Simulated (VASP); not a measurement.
# Cd2TeO (Immm) in VASP: single point with PBE

Aim: the single point of Cd2TeO with PBE.

Program: VASP 6.6.1. These are calculated values, not measurements. Logs are shortened: lines on timing, memory, paths and dates and some standing lists are left out, and cuts for length are marked.

## 1. The cell of the first run

Symmetry: Immm, No. 71, orthorhombic system. Conventional cell: a = 3.439 Å, b = 6.754 Å, c = 7.824 Å, α = 90.00°, β = 90.00°, γ = 90.00°. Cd (site symmetry mm2) has 2 O at 2.26 Å and 1 Cd at 2.95 Å and 2 Te at 2.98 Å within 3.0 Å. Within 4.0 Å of Te (site symmetry mmm) lie 8 Cd at 2.98 to 3.68 Å and 2 Te at 3.44 Å and 6 O at 3.79 to 3.91 Å. Within 3.0 Å of O (site symmetry mmm) lie 4 Cd at 2.26 Å.

The cell was generated, and may not be a known phase.

## 2. Single point, PBE

The input, INCAR:

```
PREC = Accurate ; ENCUT = 600
EDIFF = 1E-6 ; ISMEAR = 0
SIGMA = 0.15 ; LREAL = F
LASPH = T ; NELM = 120
ALGO = Normal ; ISIF = 2
LWAVE = F ; LCHARG = T
GGA = PE ; LELF = T
LVHAR = T ; NBANDS = 26
GGA_COMPAT = F
```

The input, KPOINTS:

```
regular mesh
0
Gamma
  4 4 4
```

The input, POSCAR:

```
Cd2TeO
1.0
   -3.3767848621      1.7193367046      3.9121969234
    3.3767848621     -1.7193367046      3.9121969234
    3.3767848621      1.7193367046     -3.9121969234
Cd Te O
2 1 1
Direct
    0.6882672367      0.6882672367      0.0000000000
    0.3117327633      0.3117327633      0.0000000000
    0.5000000000      0.0000000000      0.5000000000
    0.0000000000      0.5000000000      0.5000000000
```

Potentials or basis: VASP PAW PBE potentials, release 64 (Cd, Te, O).

On the command line:

```sh
cat potpaw_PBE.64/Cd/POTCAR potpaw_PBE.64/Te/POTCAR potpaw_PBE.64/O/POTCAR > POTCAR
mpirun -np 1 vasp_std > vasp.out
```

OUTCAR:

```text
PREC = Accurate
   ENCUT = 600
   EDIFF = 1E-6
   ISMEAR = 0
   LREAL = F
   LASPH = T
   NELM = 120
   ISIF = 2
   GGA = PE

 ion  position               nearest neighbor table
   1  0.688  0.688  0.000-   4 2.26   4 2.26   2 2.95   3 2.98   3 2.98   3 3.68   3 3.68
   2  0.312  0.312  0.000-   4 2.26   4 2.26   1 2.95   3 2.98   3 2.98   3 3.68   3 3.68
   3  0.500  0.000  0.500-   2 2.98   1 2.98   2 2.98   1 2.98   1 3.68   1 3.68   2 3.68   2 3.68

   4  0.000  0.500  0.500-   1 2.26   2 2.26   1 2.26   2 2.26

  LATTYP: Found a body centered orthorhombic cell.
 ALAT       =     3.4386734092
 B/A-ratio  =     1.9640044053
 C/A-ratio  =     2.2754105772

  Lattice vectors:

 A1 = (   3.3767848621,   1.7193367046,   3.9121969234)
 A2 = (  -3.3767848621,  -1.7193367046,   3.9121969234)
 A3 = (   3.3767848621,  -1.7193367046,  -3.9121969234)

Analysis of symmetry for initial positions (statically):
=====================================================================
 Subroutine PRICEL returns:
 Original cell was already a primitive cell.

 Routine SETGRP: Setting up the symmetry group for a
 body centered orthorhombic supercell.

 Subroutine GETGRP returns: Found  8 space group operations
 (whereof  8 operations were pure point group operations)
 out of a pool of  8 trial point group operations.

The static configuration has the point symmetry D_2h.

Analysis of symmetry for dynamics (positions and initial velocities):
=====================================================================
 Subroutine PRICEL returns:
 Original cell was already a primitive cell.

 Routine SETGRP: Setting up the symmetry group for a
 body centered orthorhombic supercell.

 Subroutine GETGRP returns: Found  8 space group operations
 (whereof  8 operations were pure point group operations)
 out of a pool of  8 trial point group operations.

The dynamic configuration has the point symmetry D_2h.

 Subroutine INISYM returns: Found  8 space group operations
 (whereof  8 operations are pure point group operations),
 and found     1 'primitive' translations

----------------------------------------------------------------------------------------

                                     Primitive cell

  volume of cell :      90.8542

  direct lattice vectors                    reciprocal lattice vectors
    -3.376784862  1.719336705  3.912196923     0.000000000  0.290809821  0.127805427
     3.376784862 -1.719336705  3.912196923     0.148069842  0.000000000  0.127805427
     3.376784862  1.719336705 -3.912196923     0.148069842  0.290809821  0.000000000

  length of vectors
     5.446474041  5.446474041  5.446474041     0.317654812  0.195598838  0.326335763

  position of ions in fractional coordinates (direct lattice)
     0.688267237  0.688267237  0.000000000
     0.311732763  0.311732763  0.000000000
     0.500000000  0.000000000  0.500000000
     0.000000000  0.500000000  0.500000000

  ion indices of the primitive-cell ions
   primitive index   ion index
                 1           1
                 2           2
                 3           3
                 4           4

----------------------------------------------------------------------------------------

 KPOINTS: regular mesh

Automatic generation of k-mesh.
 Grid dimensions read from file:
 generate k-points for:    4    4    4

 Generating k-lattice:

  Cartesian coordinates                     Fractional coordinates (reciprocal lattice)
     0.000000000  0.072702455  0.031951357     0.250000000  0.000000000  0.000000000
     0.037017460  0.000000000  0.031951357     0.000000000  0.250000000  0.000000000
     0.037017460  0.072702455  0.000000000     0.000000000  0.000000000  0.250000000

  Length of vectors
     0.079413703  0.048899709  0.081583941

  Shift w.r.t. Gamma in fractional coordinates (k-lattice)
     0.000000000  0.000000000  0.000000000

 Subroutine IBZKPT returns following result:
 ===========================================

 Found     18 irreducible k-points:

 Following reciprocal coordinates:
            Coordinates               Weight
  0.000000  0.000000  0.000000      1.000000
  0.250000  0.000000  0.000000      4.000000
  0.500000  0.000000  0.000000      2.000000
  0.000000  0.250000  0.000000      4.000000
  0.250000  0.250000  0.000000      8.000000
  0.500000  0.250000  0.000000      8.000000
[... 10 lines left out ...]
 -0.250000 -0.250000  0.250000      2.000000
  0.500000  0.500000  0.500000      1.000000
   k-points           NKPTS =     18   k-points in BZ     NKDIM =     18   number of bands    NBANDS=     26
   number of dos      NEDOS =    301   number of ions     NIONS =      4
   total plane-waves  NPLWV = 110592
   dimension x,y,z NGX =    48 NGY =   48 NGZ =   48
   dimension x,y,z NGXF=    96 NGYF=   96 NGZF=   96
   ions per type =               2   1   1
   NGX,Y,Z   is equivalent  to a cutoff of  14.65, 14.65, 14.65 a.u.
   NGXF,Y,Z  is equivalent  to a cutoff of  29.30, 29.30, 29.30 a.u.
 SYSTEM =  unknown system
   PREC   = accura    normal or accurate (medium, high low for compatibility)
   ISTART =      0    job   : 0-new  1-cont  2-samecut
   ICHARG =      2    charge: 1-file 2-atom 10-const
   ISPIN  =      1    spin polarized calculation?
   LNONCOLLINEAR =      F non collinear calculations
   LSORBIT =      F    spin-orbit coupling
   LASPH  =      T    aspherical Exc in radial PAW
   ENCUT  =  600.0 eV  44.10 Ry    6.64 a.u.  10.88 10.88 10.88*2*pi/ulx,y,z
   NELM   =    120;   NELMIN=  2; NELMDL= -5     # of ELM steps
   EDIFF  = 0.1E-05   stopping-criterion for ELM
   LREAL  =      F    real-space projection
   EDIFFG = 0.1E-04   stopping-criterion for IOM
   NSW    =      0    number of steps for IOM
   IBRION =     -1    ionic relax: 0-MD 1-quasi-New 2-CG
   NFREE  =      0    steps in history (QN), initial steepest desc. (CG)
   ISIF   =      2    stress and relaxation
   ISYM   =      2    0-nonsym 1-usesym 2-fastsym
   POTIM  = 0.5000    time-step for ionic-motion
   TEBEG  =    0.0;   TEEND  =   0.0 temperature during run
   PSTRESS=    0.0 pullay stress
   NELECT =      36.0000    total number of electrons
   NUPDOWN=      -1.0000    fix difference up-down
   EMIN   =  10.00;   EMAX   =-10.00  energy-range for DOS
   EFERMI =   0.00;   METHOD = LEGACY
   ISMEAR =     0;   SIGMA  =   0.15  broadening in eV -4-tet -1-fermi 0-gaus
   EFERMI_NEDOS =   21; number of points for ismear=-14 and -15
   IALGO  =     38    algorithm
   IMIX   =      4    mixing-type and parameters
     AMIX     =   0.40;   BMIX     =  1.00
     AMIX_MAG =   1.60;   BMIX_MAG =  1.00
  volume/ion in A,a.u.               =      22.71       153.28
  Fermi-wavevector in a.u.,A,eV,Ry     =   1.202432  2.272268 19.671896  1.445844
  Thomas-Fermi vector in A             =   2.338214
   LORBIT       =      0    0 simple, 1 ext, 2 COOP (PROOUT), +10 PAW based schemes
   GGA     = PE    functional components
   LHFCALC =     F    Hartree Fock is set to
   AEXX    =    0.0000 exact exchange contribution
   IVDW    =     0    specifies the selected vdW correction
   LEPSILON=     F    determine dielectric tensor
   LRPA    =     F    only Hartree local field effects (RPA)
 non-spin polarized calculation
 Gauss-broadening in eV      SIGMA  =   0.15
  energy-cutoff  :      600.00
  volume of cell :       90.85
 maximum number of plane-waves:      3057
 NGX is ok and might be reduce to    48

 number of electron      36.0000002 magnetization

 Free energy of the ion-electron system (eV)
  ---------------------------------------------------
  ext. energy  EPLUGINS =         0.00000000
  ---------------------------------------------------
  free energy    TOTEN  =       -11.03726731 eV

  energy without entropy =      -11.02229319  energy(sigma->0) =      -11.02978025

 E-fermi :   3.3973     XC(G=0):  -9.8578

 val. band max:        3.3808593202   @ k =  -0.2500   0.2500   0.2500
 cond. band min:       3.7335812024   @ k =   0.0000   0.0000   0.0000
 fundamental gap:      0.3527218822
 Fermi energy:         3.3973477795

 k-point     1 :       0.0000    0.0000    0.0000
  band No.  band energies     occupation
      1     -14.2218      2.00000
      2      -8.5645      2.00000
      3      -5.5938      2.00000
      4      -5.5882      2.00000
      5      -5.4020      2.00000
      6      -5.3771      2.00000
[... 18 lines left out ...]
     25      11.1636      0.00000
     26      12.1976      0.00000

 k-point     2 :       0.2500    0.0000    0.0000
  band No.  band energies     occupation
      1     -14.1492      2.00000
      2      -8.1090      2.00000
      3      -5.6078      2.00000
      4      -5.2950      2.00000
      5      -5.2794      2.00000
      6      -5.2085      2.00000
[... 18 lines left out ...]
     25      11.8387      0.00000
     26      12.1191      0.00000

 k-point     3 :       0.5000    0.0000    0.0000
  band No.  band energies     occupation
      1     -14.0820      2.00000
      2      -7.4125      2.00000
      3      -5.6367      2.00000
      4      -5.2176      2.00000
      5      -5.1910      2.00000
      6      -5.0639      2.00000
[... 18 lines left out ...]
     25       9.4572      0.00000
     26      10.4254      0.00000

 k-point     4 :       0.0000    0.2500    0.0000
  band No.  band energies     occupation
      1     -14.2157      2.00000
      2      -8.5605      2.00000
      3      -5.5713      2.00000
      4      -5.5431      2.00000
      5      -5.4135      2.00000
      6      -5.3234      2.00000
[... 18 lines left out ...]
     25      11.6842      0.00000
     26      13.1800      0.00000
[... 322 lines left out ...]
      1     -14.1426      2.00000
      2      -8.0279      2.00000
      3      -5.5729      2.00000
      4      -5.2593      2.00000
      5      -5.2145      2.00000
      6      -5.2035      2.00000
[... 18 lines left out ...]
     25      11.5472      0.00000
     26      12.1201      0.00000

 k-point    17 :      -0.2500   -0.2500    0.2500
  band No.  band energies     occupation
      1     -14.2110      2.00000
      2      -8.5500      2.00000
      3      -5.5534      2.00000
      4      -5.4797      2.00000
      5      -5.4341      2.00000
      6      -5.2848      2.00000
[... 18 lines left out ...]
     25      12.3162      0.00000
     26      12.3260      0.00000

 k-point    18 :       0.5000    0.5000    0.5000
  band No.  band energies     occupation
      1     -14.2029      2.00000
      2      -8.4900      2.00000
      3      -5.5692      2.00000
      4      -5.5089      2.00000
      5      -5.3880      2.00000
      6      -5.2259      2.00000
[... 18 lines left out ...]
     25      11.8256      0.00000
     26      12.8363      0.00000

------------------------ aborting loop because EDIFF is reached ----------------------------------------

  FORCE on cell =-STRESS in cart. coord.  units (eV):
  Direction    XX          YY          ZZ          XY          YZ          ZX
  --------------------------------------------------------------------------------------
  -------------------------------------------------------------------------------------
  Total        0.4245218      0.5506749      0.5786446     -0.0000000      0.0000000      0.0000000
  in kB        7.4862719      9.7109306     10.2041654     -0.0000000      0.0000000      0.0000000
  external PRESSURE =       9.1337893 kB  Pullay stress =       0.0000000 kB

 VOLUME and BASIS-vectors are now :
 -----------------------------------------------------------------------------
  energy-cutoff  :      600.00
  volume of cell :       90.85
      direct lattice vectors                 reciprocal lattice vectors
    -3.376784862  1.719336705  3.912196923     0.000000000  0.290809821  0.127805427
     3.376784862 -1.719336705  3.912196923     0.148069842  0.000000000  0.127805427
     3.376784862  1.719336705 -3.912196923     0.148069842  0.290809821  0.000000000

 POSITION                                       TOTAL-FORCE (eV/Angst)
 -----------------------------------------------------------------------------------
      0.00000      0.00000      5.38527        -0.000000      0.000000      0.063898
      0.00000      0.00000      2.43912         0.000000     -0.000000     -0.063898
      0.00000      1.71934      0.00000         0.000000      0.000000     -0.000000
      3.37678      0.00000      0.00000         0.000000      0.000000      0.000000
 -----------------------------------------------------------------------------------
    total drift:                               -0.000000     -0.000000      0.000000

  FREE ENERGIE OF THE ION-ELECTRON SYSTEM (eV)
  ---------------------------------------------------
  free  energy   TOTEN  =       -11.0372673120 eV

  energy  without entropy=      -11.0222931917  energy(sigma->0) =      -11.02978025
```

Run time: 76 s. Hardware: 1 thread of Intel Xeon (Emerald Rapids), shared host; peak memory 0.35 GiB.

Results:

* Free energy: -11.0373 eV
* Pressure: 0.9 GPa
* Largest force: 0.064 eV/Å
* Band gap on the k mesh: zero (bands 18 and 19 overlap by 1.53 eV)

Forces in eV/Å, atoms in the order of the input:
```
Cd   0.000  0.000  0.064
Cd   0.000  0.000 -0.064
Te   0.000  0.000  0.000
O    0.000  0.000  0.000
```

Levels at points of the mesh, in eV from the Fermi level:
| k point | band 16 | band 17 | band 18 | band 19 | band 20 | band 21 |
| --- | --- | --- | --- | --- | --- | --- |
| (0.00, 0.00, 0.00) | -2.12 | -1.85 | -1.18 | 0.34 | 1.24 | 4.15 |
| (0.50, 0.00, 0.00) | -2.05 | -1.96 | -1.59 | 0.38 | 2.42 | 3.39 |
| (0.00, 0.50, 0.00) | -2.41 | -2.11 | 0.93 | 1.08 | 2.05 | 3.80 |
| (0.50, 0.50, 0.00) | -1.78 | -0.92 | -0.83 | -0.61 | 2.00 | 3.66 |
| (0.50, 0.50, 0.50) | -2.26 | -1.01 | -0.80 | 1.20 | 4.41 | 4.49 |

Caveat: the k points lie up to 0.50 Å⁻¹ apart, too coarse for converged energies and pressures of a metal; spin-orbit coupling is left out, which moves the levels of the heavy elements.

The gap in the log of VASP goes by the Fermi energy; the results here count the filled bands.